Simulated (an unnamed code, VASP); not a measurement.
# Two plane-wave programs on Zr5N

INCAR

```
PREC = Accurate
ENCUT = 520
EDIFF = 1E-6
ISMEAR = 0
SIGMA = 0.1
LREAL = F
LASPH = T
NELM = 80
ALGO = Normal
ISIF = 2
LWAVE = F
LCHARG = F
GGA = PE
NBANDS = 42
```

KPOINTS

```
Automatic mesh
0
Gamma
  4 4 4
```

Contents of POSCAR:

```
Zr5N
1.0
    2.4880686100     -4.4782409300      0.0000000000
    2.4880686100      4.4782409300      0.0000000000
    0.0000000000      0.0000000000      4.8533255500
Zr N
5 1
Direct
    0.7259193300      0.2740806700      0.2605965500
    0.2740806700      0.7259193300      0.2605965500
    0.2740806700      0.7259193300      0.7394034500
    0.7259193300      0.2740806700      0.7394034500
    0.5000000000      0.5000000000      0.5000000000
    0.0000000000      0.0000000000      0.0000000000
```

Input for the unnamed code:

```yaml
crystal:
  lattice:
    - [2.48806861, -4.47824093, 0.0]
    - [2.48806861, 4.47824093, 0.0]
    - [0.0, 0.0, 4.85332555]
  atoms:
    - { symbol: Zr, position: [0.72591933, 0.27408067, 0.26059655] }
    - { symbol: Zr, position: [0.27408067, 0.72591933, 0.26059655] }
    - { symbol: Zr, position: [0.27408067, 0.72591933, 0.73940345] }
    - { symbol: Zr, position: [0.72591933, 0.27408067, 0.73940345] }
    - { symbol: Zr, position: [0.5, 0.5, 0.5] }
    - { symbol: "N", position: [0.0, 0.0, 0.0] }
basis:
  ecutwfc: 420
kpoints:
  mp_grid: { grid: [4, 4, 4] }
hamiltonian:
  xc: pbe
scf:
  occupations: { method: gaussian, width: 0.1 }
  lower_state_search: "off"
output:
  forces: true
  stress: true
  eigenvalues: true
```

Alike in both runs: task single point; functional PBE; k mesh 4 × 4 × 4; occupations gaussian, width 0.1 eV; no spin polarisation.

```csv
,VASP,unnamed code
version,VASP 6.6.1,unnamed code
potentials or method,"VASP PAW PBE potentials, release 64 (Zr_sv, N)","scalar-relativistic, plane waves, PAW"
plane-wave cutoff (eV),520,420
valence electrons in the cell,65,65
```

|  | VASP | unnamed code | unnamed code less VASP |
| --- | --- | --- | --- |
| gap on the k mesh at the Fermi level (eV) | none | none | - |
| rms of the force components (eV/Å) | 2.919 | 2.856 | -0.0628 |

Atom by atom the forces differ by 0.064 eV/Å (rms over components). A gap of «none» marks a metal or a gap that the smearing closes.

The k mesh is coarse, so the values compare programs but aren't converged.

Cost of the runs:

|  | unnamed code | VASP |
| --- | --- | --- |
| wall time | 4.3 s | not given |
| run on | 1 thread | 1 core |
| processor | Intel Xeon Platinum 8375C (Ice Lake) | AMD EPYC 9R45 (Zen 5) |
| launch command | `dft run input.yaml --threads 1 --pin off --max-ram 2560MiB --backend cpu --events-out ev --progress --plain --runs-dir out` | `mpirun -np 1 vasp_std > vasp.out` |

Each run was timed once on a host shared with other jobs, which can slow it. A run may also have computed things that aren't shown. The unnamed code was a development build. These times show the scale of the cost.
